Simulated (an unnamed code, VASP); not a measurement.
Au in VASP and in the unnamed code

```
Au
1.0
    -3.02490    3.44341    1.37126
     3.44341   -3.02490    1.37126
     1.98258    1.98258   -0.60476
Au
2
Direct
  0.00753 0.99247 0.00000
  0.74247 0.25753 0.50000
```

Alike in both runs: task single point; functional revPBE; k mesh 13 × 13 × 12; occupations fermi-dirac, width 0.1 eV; no spin polarisation.

|  | VASP | unnamed code |
| --- | --- | --- |
| version | VASP 6.6.1 | unnamed code |
| potentials or method | VASP PAW PBE potentials, release 64 (Au) | plane waves (420 eV) with PAW, scalar-relativistic |
| plane-wave cutoff (eV) | 500 | 420 |
| valence electrons in the cell | 22 | 38 |

The unnamed code gave:

| Quantity | Value |
| --- | --- |
| pressure (GPa) | 5.2 |
| traceless stress, the component that is largest in VASP (GPa) | -0.98 |

Problem. Which values does VASP return?

Solution. Pressure (GPa): 5.0; traceless stress, the component that is largest in VASP (GPa): -0.97.

VASP's potentials were made for PBE, not for revPBE. The functional is the same, so the differences come from potentials, cutoffs and numerics. VASP's potentials hold 22 valence electrons a cell and the unnamed code's 38, so a difference there can come from the potentials and not from the codes.

Neither program's run includes spin-orbit coupling.

Cost of the runs:

- unnamed code: 9.3 s of wall time on 2 threads of an Arm Neoverse V2.

Each run was timed once on a shared host, so it is rough. A time includes anything else that the run computed. The unnamed code was a development build.
